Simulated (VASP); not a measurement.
A run of VASP 6.6.1 is set up as follows.

The input INCAR:

```
SYSTEM = Si16C
PREC = Accurate
ENCUT = 520
EDIFF = 1E-6
ISMEAR = -1
SIGMA = 0.05
LREAL = Auto
LASPH = .TRUE.
NELM = 150
ALGO = Normal
ISIF = 2
LWAVE = .FALSE.
LCHARG = .FALSE.
ISPIN = 2
MAGMOM = 0 0 0 0 0 0 0 0 0 0 0 0 0 0 0 0 0
LORBIT = 11
GGA = PS
NBANDS = 52
```

File KPOINTS:

```
Automatic mesh
0
G
  2 2 2
  0 0 0
```

POSCAR

```
Si16C
1.0
    0.0000000000      5.4300000000      5.4300000000
    5.4300000000      0.0000000000      5.4300000000
    5.4300000000      5.4300000000      0.0000000000
Si C
16 1
Direct
    0.0996224678     -0.0594751381     -0.0568232044
    0.0894567219      0.1019060773      0.1358471455
    0.0089779006     -0.0101933702      0.4880570902
    0.1543554328      0.1205248619      0.5803222836
   -0.0822836096      0.5271086556      0.0053959484
    0.1196869245      0.5777900552      0.0991344383
   -0.0085267035      0.4939963168      0.4704788214
    0.0769244936      0.6307918969      0.6311049724
    0.4326979742      0.0900644567     -0.0259208103
    0.6763535912      0.1740883978      0.0703683241
    0.5183885820      0.0180386740      0.4388674033
    0.6158287293      0.0959944751      0.6291988950
    0.5423020258      0.5195764273      0.0435727440
    0.5629281768      0.7151749540      0.1929097606
    0.4683057090      0.4634438306      0.5500184162
    0.5881675875      0.6478545120      0.6073756906
    0.3524125230      0.7152302026      0.8864825046
```

Potentials or basis: VASP PAW PBE potentials, release 64 (Si, C).

Run with:

```bash
$ cat potpaw_PBE.64/Si/POTCAR potpaw_PBE.64/C/POTCAR > POTCAR
$ mpirun -np 1 vasp_std > vasp.out
```

What does it give for the pressure?

-0.8 GPa.

What does it give for the band gap on the k mesh?

0.20 eV.

Predict the net moment.

0.00 μB per cell.

Forces in eV/Å, atoms in the order of the input:
```
Si   0.238 -0.595 -0.120
Si   0.618 -2.032  0.941
Si   1.150 -0.023 -0.930
Si   0.852 -0.686 -0.168
Si  -0.821  0.113 -1.020
Si   0.060  0.279  1.504
Si   0.938  0.171 -0.200
Si  -1.285  0.833 -0.275
Si   0.345  2.367  0.831
Si  -1.201 -0.427 -1.202
Si  -0.430  0.103  0.298
Si  -0.658  0.035  0.858
Si   1.206 -1.234  0.485
Si  -0.800  0.213 -0.142
Si   0.610 -1.195  0.378
Si   0.656  0.425 -0.470
C   -1.476  1.654 -0.768
```

Caveat: the k points lie up to 0.50 Å⁻¹ apart; the PAW data sets were made with another functional, which shifts forces and pressure a little.

Time and hardware: the PBEsol single point behind this (17 atoms in its input) took 9.5 min (wall time) on one MPI rank of Intel Xeon Platinum 8259CL (Skylake/Cascade Lake). The host was shared with other jobs.
